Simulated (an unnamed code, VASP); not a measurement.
# SiO2 in VASP and in the unnamed code

File INCAR:

```
PREC = Accurate
ENCUT = 600
EDIFF = 1E-6
ISMEAR = -1
SIGMA = 0.05
LREAL = False
LASPH = True
NELM = 120
ALGO = Normal
ISIF = 2
LWAVE = False
LCHARG = False
GGA = RP
NBANDS = 44
GGA_COMPAT = False
```

File KPOINTS:

```
regular mesh
0
Gamma
  6 6 4
```

POSCAR

```
SiO2
1.0
    4.9820000000      0.0000000000      0.0000000000
    0.0000000000      4.9820000000      0.0000000000
    0.0000000000      0.0000000000      6.9630000000
Si O
4 8
Direct
    0.7989700000      0.2010300000      0.7500000000
    0.7010300000      0.7010300000      0.5000000000
    0.2010300000      0.7989700000      0.2500000000
    0.2989700000      0.2989700000      0.0000000000
    0.1034700000      0.2398900000      0.8218700000
    0.2601100000      0.6034700000      0.0718700000
    0.8965300000      0.7601100000      0.3218700000
    0.7398900000      0.3965300000      0.5718700000
    0.6034700000      0.2601100000      0.9281300000
    0.7601100000      0.8965300000      0.6781300000
    0.3965300000      0.7398900000      0.4281300000
    0.2398900000      0.1034700000      0.1781300000
```

File input.yaml:

```yaml
crystal:
  lattice:
    - [4.982, 0.0, 0.0]
    - [0.0, 4.982, 0.0]
    - [0.0, 0.0, 6.963]
  atoms:
    - { symbol: Si, position: [0.79897, 0.20103, 0.75] }
    - { symbol: Si, position: [0.70103, 0.70103, 0.5] }
    - { symbol: Si, position: [0.20103, 0.79897, 0.25] }
    - { symbol: Si, position: [0.29897, 0.29897, 0.0] }
    - { symbol: O, position: [0.10347, 0.23989, 0.82187] }
    - { symbol: O, position: [0.26011, 0.60347, 0.07187] }
    - { symbol: O, position: [0.89653, 0.76011, 0.32187] }
    - { symbol: O, position: [0.73989, 0.39653, 0.57187] }
    - { symbol: O, position: [0.60347, 0.26011, 0.92813] }
    - { symbol: O, position: [0.76011, 0.89653, 0.67813] }
    - { symbol: O, position: [0.39653, 0.73989, 0.42813] }
    - { symbol: O, position: [0.23989, 0.10347, 0.17813] }
hamiltonian:
  xc: rpbe
  pseudopotentials: { kind: paw }
kpoints:
  mp_grid: { grid: [6, 6, 4] }
  band_path:
    path:
      - [[0.0, 0.0, 0.0], [0.0, 0.5, 0.0], [0.5, 0.5, 0.0], [0.0, 0.0, 0.0], [0.0, 0.0, 0.5], [0.0, 0.5, 0.5], [0.5, 0.5, 0.5], [0.0, 0.0, 0.5]]
      - [[0.0, 0.5, 0.0], [0.0, 0.5, 0.5]]
      - [[0.5, 0.5, 0.0], [0.5, 0.5, 0.5]]
    npoints: 10
scf:
  occupations: { method: fermi_dirac, width: 0.05 }
  n_extra_bands: 30
output:
  forces: true
  stress: true
  eigenvalues: true
  fatbands: false
```

Alike in both runs: functional RPBE; k mesh 6 × 6 × 4; occupations fermi-dirac, width 0.05 eV; no spin polarisation.

|  | VASP | unnamed code |
| --- | --- | --- |
| version | VASP 6.6.1 | unnamed code |
| potentials or method | VASP PAW PBE potentials, release 64 (Si, O) | unnamed-code PAW |
| plane-wave cutoff (eV) | 600 | 420 |
| valence electrons in the cell | 64 | 64 |
| task | single point | band structure |

The unnamed code gave:

* gap on the k mesh at the Fermi level (eV): 5.97
* least direct gap on the mesh (eV): 5.97
* pressure (GPa): 9.1
* traceless stress, the component that is largest in VASP (GPa): 0.43
* rms of the force components (eV/Å): 0.261

Q: Which values does VASP return?

A: gap on the k mesh at the Fermi level (eV): 5.97; least direct gap on the mesh (eV): 5.97; pressure (GPa): 8.6; traceless stress, the component that is largest in VASP (GPa): 0.38; rms of the force components (eV/Å): 0.246.

VASP's potentials were made for PBE, not for RPBE. Atom by atom the forces differ by 0.020 eV/Å (rms over components). With one functional, cell and mesh, what is left measures potentials, basis and numerics.

Time and hardware:

|  | VASP | unnamed code |
| --- | --- | --- |
| wall time | not given | 22 s |
| run on | 1 core | 4 threads |
| processor | virtual AMD Turin | Intel Xeon Platinum 8259CL (Skylake/Cascade Lake) |
| launch command | `mpirun -np 1 vasp_std > vasp.out` | `dft run input.yaml --threads 4 --pin off --max-ram 11264MiB --backend cpu --events-out ev --progress --plain --runs-dir out` |

Each run was timed once on a shared host, so it is rough. A run may also have computed things that aren't shown. The unnamed code was a development build. These times show the scale of the cost.
